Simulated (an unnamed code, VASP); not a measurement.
**One calculation of EuS, two programs**

The input INCAR:

```
PREC     = Accurate       # precision mode
ENCUT    = 520            # plane-wave cutoff, eV
EDIFF    = 1E-8           # SCF threshold, eV
ISMEAR   = -1             # smearing method
SIGMA    = 0.05           # smearing width, eV
LREAL    = False          # projectors in reciprocal space
LASPH    = True           # aspherical terms in the spheres
NELM     = 200            # most SCF steps
ALGO     = Normal         # electronic algorithm
ISIF     = 2              # what is computed and relaxed
LWAVE    = False          # write WAVECAR
LCHARG   = False          # write CHGCAR
ISPIN    = 2              # spin polarisation
MAGMOM   = 7 0            # initial moments
LORBIT   = 11             # projections on sites
LMAXMIX  = 6              # l up to which the mixer works
GGA      = PE             # functional
LEFG     = True         
NBANDS   = 22             # bands
GGA_COMPAT= False
```

KPOINTS

```
regular mesh
0
Gamma
  10 10 10
```

POSCAR

```
EuS
1.0
    0.0000000000      2.9785000000      2.9785000000
    2.9785000000      0.0000000000      2.9785000000
    2.9785000000      2.9785000000      0.0000000000
Eu S
1 1
Direct
    0.0000000000      0.0000000000      0.0000000000
    0.5000000000      0.5000000000      0.5000000000
```

Input for the unnamed code:

```yaml
crystal:
  lattice:
    - [0.0, 2.9785, 2.9785]
    - [2.9785, 0.0, 2.9785]
    - [2.9785, 2.9785, 0.0]
  atoms:
    - { symbol: Eu, position: [0.0, 0.0, 0.0], spin: 7.0 }
    - { symbol: S, position: [0.5, 0.5, 0.5] }
magnetization:
  spin_polarized: true
kpoints:
  mp_grid: { grid: [10, 10, 10] }
  band_path:
    path:
      - [0.0, 0.0, 0.0]
      - [0.5, 0.0, 0.5]
      - [0.625, 0.25, 0.625]
      - [0.375, 0.375, 0.75]
      - [0.0, 0.0, 0.0]
      - [0.5, 0.5, 0.5]
      - [0.5, 0.25, 0.75]
      - [0.5, 0.0, 0.5]
    npoints: 8
scf:
  occupations: { method: fermi_dirac, width: 0.05 }
hamiltonian:
  xc: pbe
  pseudopotentials: { kind: all_electron, datasets: crystal }
output:
  forces: true
  stress: true
  eigenvalues: true
  efg: { contact_densities: true }
```

Alike in both runs: task electric field gradients; functional PBE; k mesh 10 × 10 × 10; occupations fermi-dirac, width 0.05 eV; collinear spin.

|  | VASP | unnamed code |
| --- | --- | --- |
| version | VASP 6.6.1 | unnamed code |
| potentials or method | VASP PAW PBE potentials, release 64 (Eu, S), cutoff 520 eV | all-electron PAW with datasets made for the crystal, scalar-relativistic |

The unnamed code gave:

| Item | Value |
| --- | --- |
| pressure (GPa) | -2.4 |
| net moment per atom (μB) | 3.49 |
| size of the moment on the site where the two differ most (μB) | 6.76 |

Task: Which values does VASP return?

Result: Pressure (GPa): -2.8; net moment per atom (μB): 3.49; size of the moment on the site where the two differ most (μB): 6.59.

Site moments also hang on the region over which each program counts them. The unnamed code ran all-electron here, and VASP with PAW potentials.

Spin-orbit coupling is off throughout.

How long it took:

|  | unnamed code | VASP |
| --- | --- | --- |
| wall time | 50 s | not given |
| run on | 1 thread | 1 core |
| processor | not recorded | AMD EPYC 9R45 (Zen 5) |
| launch command | `dft run input.yaml --threads 1 --pin off --max-ram 3072MiB --backend cpu --events-out ev --progress --plain --runs-dir out` | `mpirun -np 1 vasp_std > vasp.out` |

Each run was timed once on a shared host, so it is rough. A run may also have computed things that aren't shown. The unnamed code was a development build. These times show the scale of the cost.
